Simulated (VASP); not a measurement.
# CdTe (F-43m) in VASP: further runs

CdTe is run at these levels: PBE; tasks: single point.

Program: VASP 6.6.1. These are calculated values, not measurements. Logs are shortened: lines on timing, memory, paths and dates and some standing lists are left out, and cuts for length are marked.

## Step 1: The cell of the first run

It takes space group F-43m (No. 216, cubic). The conventional cell has a = 6.410 Å, b = 6.410 Å, c = 6.410 Å, α = 90.00°, β = 90.00°, γ = 90.00°. Within 3.7 Å of Cd (site symmetry -43m) lie 4 Te at 2.78 Å. Te (site symmetry -43m) has 4 Cd at 2.78 Å within 3.7 Å.

## Step 2: Single point, PBE

File INCAR:

```
PREC = Accurate
ENCUT = 500
EDIFF = 1E-6
ISMEAR = 1
SIGMA = 0.02
LREAL = F
LASPH = T
NELM = 120
ALGO = Normal
ISIF = 2
LWAVE = F
LCHARG = F
GGA = PE
NBANDS = 26
GGA_COMPAT = F
```

File KPOINTS:

```
Automatic mesh
0
Gamma
  4 2 4
```

File POSCAR:

```
CdTe
1.0
    0.0000000000      3.2050000000      3.2050000000
    6.4100000000      0.0000000000      6.4100000000
    3.2050000000      3.2050000000      0.0000000000
Cd Te
2 2
Direct
    0.0000000000      0.0000000000      0.0000000000
    0.0000000000      0.5000000000      0.0000000000
    0.2500000000      0.1250000000      0.2500000000
    0.2500000000      0.6250000000      0.2500000000
```

Potentials or basis: VASP PAW PBE potentials, release 64 (Cd, Te).

On the command line:

```bash
cat potpaw_PBE.64/Cd/POTCAR potpaw_PBE.64/Te/POTCAR > POTCAR
mpirun -np 1 vasp_std > vasp.out
```

OUTCAR:

```text
PREC = Accurate
   ENCUT = 500
   EDIFF = 1E-6
   ISMEAR = 1
   LREAL = F
   LASPH = T
   NELM = 120
   ISIF = 2
   GGA = PE

 ion  position               nearest neighbor table
   1  0.000  0.000  0.000-   3 2.78   4 2.78   3 2.78   3 2.78
   2  0.000  0.500  0.000-   3 2.78   4 2.78   4 2.78   4 2.78
   3  0.250  0.125  0.250-   1 2.78   1 2.78   1 2.78   2 2.78
   4  0.250  0.625  0.250-   2 2.78   2 2.78   1 2.78   2 2.78

  LATTYP: Found a trigonal (rhomboedric) cell.
 ALAT       =     7.8506146256
 COS(alpha) =     0.8333333333

  Lattice vectors:

 A1 = (   3.2050000000,  -6.4100000000,   3.2050000000)
 A2 = (   6.4100000000,  -3.2050000000,   3.2050000000)
 A3 = (   3.2050000000,  -3.2050000000,   6.4100000000)

Analysis of symmetry for initial positions (statically):
=====================================================================
 Subroutine PRICEL returns following result:

  LATTYP: Found a face centered cubic cell.
 ALAT       =     6.4100000000

  Lattice vectors:

 A1 = (   0.0000000000,   3.2050000000,   3.2050000000)
 A2 = (   3.2050000000,   0.0000000000,   3.2050000000)
 A3 = (   3.2050000000,   3.2050000000,   0.0000000000)

   2 primitive cells build up your supercell.

 Routine SETGRP: Setting up the symmetry group for a
 trigonal (rhombohedral) supercell.

 Subroutine GETGRP returns: Found  6 space group operations
 (whereof  6 operations were pure point group operations)
 out of a pool of 12 trial point group operations.

The static configuration has the point symmetry C_3v.

Analysis of symmetry for dynamics (positions and initial velocities):
=====================================================================
 Subroutine PRICEL returns following result:

  LATTYP: Found a face centered cubic cell.
 ALAT       =     6.4100000000

  Lattice vectors:

 A1 = (   0.0000000000,   3.2050000000,   3.2050000000)
 A2 = (   3.2050000000,   0.0000000000,   3.2050000000)
 A3 = (   3.2050000000,   3.2050000000,   0.0000000000)

   2 primitive cells build up your supercell.

[... 93 lines left out ...]
   total plane-waves  NPLWV =  90720
   dimension x,y,z NGX =    36 NGY =   70 NGZ =   36
   dimension x,y,z NGXF=    72 NGYF=  140 NGZF=   72
   ions per type =               2   2
   NGX,Y,Z   is equivalent  to a cutoff of  13.20, 12.84, 13.20 a.u.
   NGXF,Y,Z  is equivalent  to a cutoff of  26.41, 25.67, 26.41 a.u.
 SYSTEM =  unknown system
   PREC   = accura    normal or accurate (medium, high low for compatibility)
   ISTART =      0    job   : 0-new  1-cont  2-samecut
   ICHARG =      2    charge: 1-file 2-atom 10-const
   ISPIN  =      1    spin polarized calculation?
   LNONCOLLINEAR =      F non collinear calculations
   LSORBIT =      F    spin-orbit coupling
   LASPH  =      T    aspherical Exc in radial PAW
   ENCUT  =  500.0 eV  36.75 Ry    6.06 a.u.   8.26 16.53  8.26*2*pi/ulx,y,z
   NELM   =    120;   NELMIN=  2; NELMDL= -5     # of ELM steps
   EDIFF  = 0.1E-05   stopping-criterion for ELM
   LREAL  =      F    real-space projection
[... 7 lines left out ...]
   TEBEG  =    0.0;   TEEND  =   0.0 temperature during run
   PSTRESS=    0.0 pullay stress
   NELECT =      36.0000    total number of electrons
   NUPDOWN=      -1.0000    fix difference up-down
   EMIN   =  10.00;   EMAX   =-10.00  energy-range for DOS
   EFERMI =   0.00;   METHOD = LEGACY
   ISMEAR =     1;   SIGMA  =   0.02  broadening in eV -4-tet -1-fermi 0-gaus
   EFERMI_NEDOS =   21; number of points for ismear=-14 and -15
   IALGO  =     38    algorithm
   IMIX   =      4    mixing-type and parameters
     AMIX     =   0.40;   BMIX     =  1.00
     AMIX_MAG =   1.60;   BMIX_MAG =  1.00
  volume/ion in A,a.u.               =      32.92       222.17
  Fermi-wavevector in a.u.,A,eV,Ry     =   1.062497  2.007828 15.359610  1.128899
  Thomas-Fermi vector in A             =   2.197950
   LORBIT       =      0    0 simple, 1 ext, 2 COOP (PROOUT), +10 PAW based schemes
   GGA     = PE    functional components
   LHFCALC =     F    Hartree Fock is set to
   AEXX    =    0.0000 exact exchange contribution
   IVDW    =     0    specifies the selected vdW correction
   LEPSILON=     F    determine dielectric tensor
   LRPA    =     F    only Hartree local field effects (RPA)
 non-spin polarized calculation
 Methfessel and Paxton  Order N= 1 SIGMA  =   0.02
  energy-cutoff  :      500.00
  volume of cell :      131.69
 maximum number of plane-waves:      3382
 NGX is ok and might be reduce to    36
   NGX = 17   NGY = 33   NGZ = 17

 number of electron      35.9999995 magnetization

 Free energy of the ion-electron system (eV)
  ---------------------------------------------------
  ext. energy  EPLUGINS =         0.00000000
  ---------------------------------------------------
  free energy    TOTEN  =        -9.32177149 eV

  energy without entropy =       -9.32188020  energy(sigma->0) =       -9.32180773

 E-fermi :   2.6987     XC(G=0):  -8.7175

 val. band max:        2.6818560820   @ k =   0.0000   0.0000   0.0000
 cond. band min:       3.5437402246   @ k =   0.0000   0.0000   0.0000
 fundamental gap:      0.8618841426
 Fermi energy:         2.6986935020

 k-point     1 :       0.0000    0.0000    0.0000
  band No.  band energies     occupation
      1      -8.6819      2.00000
      2      -8.2545      2.00000
      3      -5.7552      2.00000
      4      -5.7552      2.00000
      5      -5.7552      2.00000
      6      -5.6862      2.00000
[... 221 lines left out ...]
     25       8.5284      0.00000
     26       8.9482      0.00000

------------------------ aborting loop because EDIFF is reached ----------------------------------------

  FORCE on cell =-STRESS in cart. coord.  units (eV):
  Direction    XX          YY          ZZ          XY          YZ          ZX
  --------------------------------------------------------------------------------------
  -------------------------------------------------------------------------------------
  Total        3.8207384      3.8207384      3.8207384     -0.0000376     -0.0000376      0.0000376
  in kB       46.4851021     46.4851021     46.4851021     -0.0004574     -0.0004574      0.0004574
  external PRESSURE =      46.4851021 kB  Pullay stress =       0.0000000 kB

 VOLUME and BASIS-vectors are now :
 -----------------------------------------------------------------------------
  energy-cutoff  :      500.00
  volume of cell :      131.69
      direct lattice vectors                 reciprocal lattice vectors
     0.000000000  3.205000000  3.205000000    -0.156006240  0.156006240  0.156006240
     6.410000000  0.000000000  6.410000000     0.078003120 -0.078003120  0.078003120
     3.205000000  3.205000000  0.000000000     0.156006240  0.156006240 -0.156006240

 POSITION                                       TOTAL-FORCE (eV/Angst)
 -----------------------------------------------------------------------------------
      0.00000      0.00000      0.00000         0.000002     -0.000002      0.000002
      3.20500      0.00000      3.20500         0.000002     -0.000002      0.000002
      1.60250      1.60250      1.60250        -0.000002      0.000002     -0.000002
      4.80750      1.60250      4.80750        -0.000002      0.000002     -0.000002
 -----------------------------------------------------------------------------------
    total drift:                                0.000000      0.000000      0.000000

  FREE ENERGIE OF THE ION-ELECTRON SYSTEM (eV)
  ---------------------------------------------------
  free  energy   TOTEN  =        -9.3217714896 eV

  energy  without entropy=       -9.3218802004  energy(sigma->0) =       -9.32180773
```

OSZICAR:

```text
N       E                     dE             d eps       ncg     rms          rms(c)
DAV:   1     0.226271600916E+03    0.22627E+03   -0.15943E+04   416   0.117E+03
DAV:   2     0.137590586204E+01   -0.22490E+03   -0.21878E+03   448   0.292E+02
DAV:   3    -0.966156677853E+01   -0.11037E+02   -0.10884E+02   500   0.648E+01
DAV:   4    -0.980467100872E+01   -0.14310E+00   -0.14304E+00   506   0.617E+00
DAV:   5    -0.980606063829E+01   -0.13896E-02   -0.13896E-02   484   0.654E-01    0.842E+00
DAV:   6    -0.935069387950E+01    0.45537E+00   -0.88535E-01   460   0.939E+00    0.679E+00
DAV:   7    -0.932097736583E+01    0.29717E-01   -0.38949E-01   446   0.318E+00    0.216E+00
DAV:   8    -0.932106661869E+01   -0.89253E-04   -0.38360E-02   426   0.193E+00    0.914E-01
DAV:   9    -0.932175788310E+01   -0.69126E-03   -0.44209E-03   432   0.582E-01    0.204E-01
DAV:  10    -0.932169843635E+01    0.59447E-04   -0.67381E-04   448   0.254E-01    0.806E-02
DAV:  11    -0.932174902814E+01   -0.50592E-04   -0.20831E-04   436   0.105E-01    0.209E-02
DAV:  12    -0.932176289906E+01   -0.13871E-04   -0.19034E-05   448   0.395E-02    0.135E-02
DAV:  13    -0.932177145615E+01   -0.85571E-05   -0.11880E-05   424   0.147E-02    0.956E-03
DAV:  14    -0.932177148963E+01   -0.33473E-07   -0.14008E-06   384   0.666E-03
   1 F= -.93217715E+01 E0= -.93218077E+01  d E =0.108711E-03
```

It took 19 s on 1 thread of Intel Xeon 6975P-C (Granite Rapids), shared host; peak memory 0.27 GiB.

What came out:

* Free energy: -9.3218 eV
* Pressure: 4.6 GPa
* Band gap on the k mesh: 0.86 eV

Levels at points of the mesh, in eV from the valence-band top:
| k point | band 16 | band 17 | band 18 | band 19 | band 20 | band 21 |
| --- | --- | --- | --- | --- | --- | --- |
| (0.00, 0.00, 0.00) | 0.00 | 0.00 | 0.00 | 0.86 | 1.84 | 4.56 |
| (0.50, 0.00, 0.00) | -1.99 | -0.83 | -0.83 | 1.84 | 2.52 | 2.65 |
| (0.00, 0.50, 0.00) | -0.46 | -0.46 | -0.46 | 2.03 | 2.03 | 5.13 |
| (0.50, 0.50, 0.00) | -2.21 | -1.47 | -1.47 | 2.96 | 2.96 | 4.54 |

Caveat: the k points lie up to 0.42 Å⁻¹ apart; spin-orbit coupling is left out, which moves the levels of the heavy elements.

## Step 3: Single point, PBE

INCAR: that of step 2 with these lines changed.

```diff
@@ -13,3 +13,3 @@
 GGA = PE
-NBANDS = 26
+NBANDS = 46
 GGA_COMPAT = F
```

File KPOINTS:

```
regular mesh
0
Gamma
  2 2 4
```

File POSCAR:

```
CdTe
1.0
    0.0000000000      6.4100000000      6.4100000000
    6.4100000000      0.0000000000      6.4100000000
    3.2050000000      3.2050000000      0.0000000000
Cd Te
4 4
Direct
    0.0000000000      0.0000000000      0.0000000000
    0.0000000000      0.5000000000      0.0000000000
    0.5000000000      0.0000000000      0.0000000000
    0.5000000000      0.5000000000      0.0000000000
    0.1250000000      0.1250000000      0.2500000000
    0.1250000000      0.6250000000      0.2500000000
    0.6250000000      0.1250000000      0.2500000000
    0.6250000000      0.6250000000      0.2500000000
```

Potentials or basis: VASP PAW PBE potentials, release 64 (Cd, Te).

On the command line:

```bash
cat potpaw_PBE.64/Cd/POTCAR potpaw_PBE.64/Te/POTCAR > POTCAR
mpirun -np 1 vasp_std > vasp.out
```

It took 72 s on 1 thread of Intel Xeon 6975P-C (Granite Rapids), shared host; peak memory 0.44 GiB.

It converged, with:

```yaml
Free_energy: -18.6437 eV
Pressure: 4.6 GPa
Band_gap_on_the_k_mesh: 0.86 eV
```

Levels at points of the mesh, in eV from the valence-band top:
| k point | band 34 | band 35 | band 36 | band 37 | band 38 | band 39 |
| --- | --- | --- | --- | --- | --- | --- |
| (0.00, 0.00, 0.00) | 0.00 | 0.00 | 0.00 | 0.86 | 1.84 | 1.84 |
| (0.50, 0.00, 0.00) | -0.46 | -0.46 | -0.46 | 2.03 | 2.03 | 2.96 |
| (0.50, 0.50, 0.00) | -1.16 | -0.86 | -0.86 | 2.95 | 2.95 | 3.19 |
| (0.00, 0.00, 0.50) | -0.83 | -0.83 | -0.83 | 1.84 | 1.84 | 2.52 |
| (0.50, 0.00, 0.50) | -1.47 | -1.47 | -1.47 | 2.96 | 2.96 | 2.96 |
| (0.50, 0.50, 0.50) | -2.28 | -0.86 | -0.86 | 3.19 | 3.19 | 4.36 |

Caveat: the k points lie up to 0.42 Å⁻¹ apart; spin-orbit coupling is left out, which moves the levels of the heavy elements. A hybrid or GW would open this gap; PBE tends to underestimate it.
